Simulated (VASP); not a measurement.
# Y (Im-3m) in VASP: further runs

The runs below take Y through single point, relaxation of cell and atoms, with PBEsol.

Everything below comes from runs of VASP 6.6.1. Logs are shortened: lines on timing, memory, paths and dates and some standing lists are left out, and cuts for length are marked.

**1. The cell of the first run**

Symmetry: Im-3m, No. 229, cubic system. Conventional cell: a = 3.495 Å, b = 3.495 Å, c = 3.495 Å, α = 90.00°, β = 90.00°, γ = 90.00°. Y (site symmetry m-3m) has 14 Y at 3.03 to 3.49 Å within 4.0 Å.

This isn't the form of Y at room conditions, which is hcp.

**2. Single point, PBEsol**

INCAR reads:

```
PREC     = Accurate       # precision mode
ENCUT    = 500            # plane-wave cutoff, eV
EDIFF    = 1E-6           # SCF threshold, eV
ISMEAR   = 0              # smearing method
SIGMA    = 0.1            # smearing width, eV
LREAL    = False          # projectors in reciprocal space
LASPH    = True           # aspherical terms in the spheres
NELM     = 120            # most SCF steps
ALGO     = Normal         # electronic algorithm
ISIF     = 2              # what is computed and relaxed
LWAVE    = False          # write WAVECAR
LCHARG   = True           # write CHGCAR
GGA      = PS             # functional
LELF     = True           # ELF
LVHAR    = True         
NBANDS   = 12             # bands
GGA_COMPAT= False
```

KPOINTS reads:

```
regular mesh
0
Gamma
  8 8 8
```

POSCAR reads:

```
Y
1.0
   -1.7474148972      1.7474148972      1.7474148972
    1.7474148972     -1.7474148972      1.7474148972
    1.7474148972      1.7474148972     -1.7474148972
Y
1
Direct
    0.0000000000      0.0000000000      0.0000000000
```

Potentials or basis: VASP PAW PBE potentials, release 64 (Y_sv).

On the command line:

```
$ cat potpaw_PBE.64/Y_sv/POTCAR > POTCAR
$ mpirun -np 1 vasp_std > vasp.out
```

OUTCAR:

```text
PREC = Accurate
   ENCUT = 500
   EDIFF = 1E-6
   ISMEAR = 0
   LREAL = False
   LASPH = True
   NELM = 120
   ISIF = 2
   GGA = PS

 ion  position               nearest neighbor table
   1  0.000  0.000  0.000-

  LATTYP: Found a body centered cubic cell.
 ALAT       =     3.4948297944

  Lattice vectors:

 A1 = (  -1.7474148972,   1.7474148972,   1.7474148972)
 A2 = (   1.7474148972,  -1.7474148972,   1.7474148972)
 A3 = (   1.7474148972,   1.7474148972,  -1.7474148972)

Analysis of symmetry for initial positions (statically):
=====================================================================
 Subroutine PRICEL returns:
 Original cell was already a primitive cell.

 Routine SETGRP: Setting up the symmetry group for a
 body centered cubic supercell.

 Subroutine GETGRP returns: Found 48 space group operations
 (whereof 48 operations were pure point group operations)
 out of a pool of 48 trial point group operations.

The static configuration has the point symmetry O_h .

Analysis of symmetry for dynamics (positions and initial velocities):
=====================================================================
 Subroutine PRICEL returns:
 Original cell was already a primitive cell.

 Routine SETGRP: Setting up the symmetry group for a
 body centered cubic supercell.

 Subroutine GETGRP returns: Found 48 space group operations
 (whereof 48 operations were pure point group operations)
 out of a pool of 48 trial point group operations.

The dynamic configuration has the point symmetry O_h .

 Subroutine INISYM returns: Found 48 space group operations
 (whereof 48 operations are pure point group operations),
 and found     1 'primitive' translations

----------------------------------------------------------------------------------------

                                     Primitive cell

  volume of cell :      21.3426

  direct lattice vectors                    reciprocal lattice vectors
    -1.747414897  1.747414897  1.747414897     0.000000000  0.286136968  0.286136968
     1.747414897 -1.747414897  1.747414897     0.286136968  0.000000000  0.286136968
     1.747414897  1.747414897 -1.747414897     0.286136968  0.286136968  0.000000000

  length of vectors
     3.026611384  3.026611384  3.026611384     0.404658780  0.404658780  0.404658780

  position of ions in fractional coordinates (direct lattice)
     0.000000000  0.000000000  0.000000000

  ion indices of the primitive-cell ions
   primitive index   ion index
[... 75 lines left out ...]
   EDIFFG = 0.1E-04   stopping-criterion for IOM
   NSW    =      0    number of steps for IOM
   IBRION =     -1    ionic relax: 0-MD 1-quasi-New 2-CG
   NFREE  =      0    steps in history (QN), initial steepest desc. (CG)
   ISIF   =      2    stress and relaxation
   ISYM   =      2    0-nonsym 1-usesym 2-fastsym
   POTIM  = 0.5000    time-step for ionic-motion
   TEBEG  =    0.0;   TEEND  =   0.0 temperature during run
   PSTRESS=    0.0 pullay stress
   NELECT =      11.0000    total number of electrons
   NUPDOWN=      -1.0000    fix difference up-down
   EMIN   =  10.00;   EMAX   =-10.00  energy-range for DOS
   EFERMI =   0.00;   METHOD = LEGACY
   ISMEAR =     0;   SIGMA  =   0.10  broadening in eV -4-tet -1-fermi 0-gaus
   EFERMI_NEDOS =   21; number of points for ismear=-14 and -15
   IALGO  =     38    algorithm
   IMIX   =      4    mixing-type and parameters
     AMIX     =   0.40;   BMIX     =  1.00
     AMIX_MAG =   1.60;   BMIX_MAG =  1.00
  volume/ion in A,a.u.               =      21.34       144.03
  Fermi-wavevector in a.u.,A,eV,Ry     =   1.312572  2.480401 23.440721  1.722844
  Thomas-Fermi vector in A             =   2.442955
   LORBIT       =      0    0 simple, 1 ext, 2 COOP (PROOUT), +10 PAW based schemes
   GGA     = PS    functional components
   LHFCALC =     F    Hartree Fock is set to
   AEXX    =    0.0000 exact exchange contribution
   IVDW    =     0    specifies the selected vdW correction
   LEPSILON=     F    determine dielectric tensor
   LRPA    =     F    only Hartree local field effects (RPA)
 non-spin polarized calculation
 Gauss-broadening in eV      SIGMA  =   0.10
  energy-cutoff  :      500.00
  volume of cell :       21.34
 maximum number of plane-waves:       559
 NGX is ok and might be reduce to    24
   NGX = 11   NGY = 11   NGZ = 11

 number of electron      10.9999999 magnetization

 Free energy of the ion-electron system (eV)
  ---------------------------------------------------
  ext. energy  EPLUGINS =         0.00000000
  ---------------------------------------------------
  free energy    TOTEN  =        -6.04192294 eV

  energy without entropy =       -6.02784125  energy(sigma->0) =       -6.03488209

 E-fermi :   5.2884     XC(G=0): -11.3755

 val. band max:        5.2524032358   @ k =  -0.3750  -0.3750   0.1250
 cond. band min:       5.2939097795   @ k =  -0.3750   0.5000   0.1250
 fundamental gap:      0.0415065437
 Fermi energy:         5.2883526429

 k-point     1 :       0.0000    0.0000    0.0000
  band No.  band energies     occupation
      1     -36.6311      2.00000
      2     -15.6216      2.00000
      3     -15.6216      2.00000
      4     -15.6216      2.00000
      5       0.2688      2.00000
      6       7.4749      0.00000
      7       7.4749      0.00000
      8       7.4749      0.00000
      9      10.4471      0.00000
     10      10.4471      0.00000
     11      17.2787      0.00000
     12      17.2787      0.00000
[... 331 lines left out ...]
 k-point    24 :      -0.3750    0.3750    0.2500
  band No.  band energies     occupation
      1     -36.1664      2.00000
      2     -17.1367      2.00000
      3     -16.5181      2.00000
      4     -16.3611      2.00000
      5       3.9441      2.00000
      6       4.4936      2.00000
      7       7.8478      0.00000
      8       8.4955      0.00000
      9      11.9896      0.00000
     10      12.2917      0.00000
     11      19.3590      0.00000
     12      21.4264      0.00000

 [... further k-points ...]
[... 5 lines left out ...]
  --------------------------------------------------------------------------------------
  -------------------------------------------------------------------------------------
  Total        3.4739013      3.4739013      3.4739013     -0.0000000     -0.0000000      0.0000000
  in kB      260.7834095    260.7834095    260.7834095     -0.0000000     -0.0000000      0.0000000
  external PRESSURE =     260.7834095 kB  Pullay stress =       0.0000000 kB

 VOLUME and BASIS-vectors are now :
 -----------------------------------------------------------------------------
  energy-cutoff  :      500.00
  volume of cell :       21.34
      direct lattice vectors                 reciprocal lattice vectors
    -1.747414897  1.747414897  1.747414897     0.000000000  0.286136968  0.286136968
     1.747414897 -1.747414897  1.747414897     0.286136968  0.000000000  0.286136968
     1.747414897  1.747414897 -1.747414897     0.286136968  0.286136968  0.000000000

 POSITION                                       TOTAL-FORCE (eV/Angst)
 -----------------------------------------------------------------------------------
      0.00000      0.00000      0.00000         0.000000     -0.000000      0.000000
 -----------------------------------------------------------------------------------
    total drift:                                0.000000      0.000000     -0.000000

  FREE ENERGIE OF THE ION-ELECTRON SYSTEM (eV)
  ---------------------------------------------------
  free  energy   TOTEN  =        -6.0419229364 eV

  energy  without entropy=       -6.0278412531  energy(sigma->0) =       -6.03488209
```

Run time: 9 s. Hardware: 1 thread of Intel Xeon Platinum 8488C (Sapphire Rapids), shared host; peak memory 0.15 GiB.

Results:

```yaml
Free_energy: -6.0419 eV
Pressure: 26.1 GPa
Band_gap_on_the_k_mesh: zero (an odd number of electrons rules out a gap without spin polarisation)
```

Caveat: the cell stands under pressure; the PAW data sets were made with another functional, which shifts forces and pressure a little.

**3. Single point, PBEsol**

This run uses another cell than the first one, of 31.33 Å³/atom.

INCAR reads:

```
SYSTEM = Y
  PREC = Accurate
  ENCUT = 500
  EDIFF = 1E-6
  ISMEAR = 0
  SIGMA = 0.1
  LREAL = .False.
  LASPH = .True.
  NELM = 120
  ALGO = Normal
  ISIF = 2
  LWAVE = .False.
  LCHARG = .True.
  GGA = PS
  LELF = .True.
  LVHAR = .True.
  NBANDS = 12
  GGA_COMPAT = .False.
```

KPOINTS reads:

```
Automatic mesh
0
Gamma
  8 8 8
  0 0 0
```

POSCAR reads:

```
Y
1.0
   -1.9858396026      1.9858396026      1.9858396026
    1.9858396026     -1.9858396026      1.9858396026
    1.9858396026      1.9858396026     -1.9858396026
Y
1
Direct
    0.0000000000      0.0000000000      0.0000000000
```

Potentials or basis: VASP PAW PBE potentials, release 64 (Y_sv).

On the command line:

```
$ cat potpaw_PBE.64/Y_sv/POTCAR > POTCAR
$ mpirun -np 1 vasp_std > vasp.out
```

OUTCAR:

```text
SYSTEM = Y
   PREC = Accurate
   ENCUT = 500
   EDIFF = 1E-6
   ISMEAR = 0
   LREAL = .False.
   LASPH = .True.
   NELM = 120
   ISIF = 2
   GGA = PS

 ion  position               nearest neighbor table
   1  0.000  0.000  0.000-

  LATTYP: Found a body centered cubic cell.
 ALAT       =     3.9716792052

  Lattice vectors:

[... 530 lines left out ...]
  band No.  band energies     occupation
      1     -39.2903      2.00000
      2     -19.5531      2.00000
      3     -19.3687      2.00000
      4     -19.3096      2.00000
      5       1.8945      2.00000
      6       2.8123      2.00000
      7       5.0687      0.00000
      8       5.4603      0.00000
      9       7.6191      0.00000
     10       7.8723      0.00000
     11      12.9008      0.00000
     12      14.1438      0.00000

 [... further k-points ...]
[... 5 lines left out ...]
  --------------------------------------------------------------------------------------
  -------------------------------------------------------------------------------------
  Total        0.0078875      0.0078875      0.0078875     -0.0000000     -0.0000000      0.0000000
  in kB        0.4034180      0.4034180      0.4034180     -0.0000000     -0.0000000      0.0000000
  external PRESSURE =       0.4034180 kB  Pullay stress =       0.0000000 kB

 VOLUME and BASIS-vectors are now :
 -----------------------------------------------------------------------------
  energy-cutoff  :      500.00
  volume of cell :       31.33
      direct lattice vectors                 reciprocal lattice vectors
    -1.985839603  1.985839603  1.985839603     0.000000000  0.251782671  0.251782671
     1.985839603 -1.985839603  1.985839603     0.251782671  0.000000000  0.251782671
     1.985839603  1.985839603 -1.985839603     0.251782671  0.251782671  0.000000000

 POSITION                                       TOTAL-FORCE (eV/Angst)
 -----------------------------------------------------------------------------------
      0.00000      0.00000      0.00000         0.000000     -0.000000      0.000000
 -----------------------------------------------------------------------------------
    total drift:                               -0.000000     -0.000000     -0.000000

  FREE ENERGIE OF THE ION-ELECTRON SYSTEM (eV)
  ---------------------------------------------------
  free  energy   TOTEN  =        -6.6954540504 eV

  energy  without entropy=       -6.6822314741  energy(sigma->0) =       -6.68884276
```

stdout:

```text
POSCAR found type information on POSCAR Y
 POSCAR found :  1 types and       1 ions
 scaLAPACK will be used
 -----------------------------------------------------------------------------
|                                                                             |
|                                                                             |
|     You enforced a specific xc type in the INCAR file but a different       |
|     I HOPE YOU KNOW WHAT YOU ARE DOING!                                     |
|                                                                             |
 -----------------------------------------------------------------------------

 LDA part: xc-table for (Slater+PW92), standard interpolation
 POSCAR, INCAR and KPOINTS ok, starting setup
 FFT: planning ... GRIDC
 FFT: planning ... GRID_SOFT
 FFT: planning ... GRID
 WAVECAR not read
 entering main loop
```

Wall time 14 s (1 thread of Intel Xeon Platinum 8488C (Sapphire Rapids), shared host); peak memory 0.17 GiB.

Results:

- Free energy: -6.6955 eV
- Pressure: 0.0 GPa
- Band gap on the k mesh: zero (an odd number of electrons rules out a gap without spin polarisation)

Caveat: the PAW data sets were made with another functional, which shifts forces and pressure a little.

(Part 1 of 2 ends here.)

The gap in the log of VASP goes by the Fermi energy; the results here count the filled bands.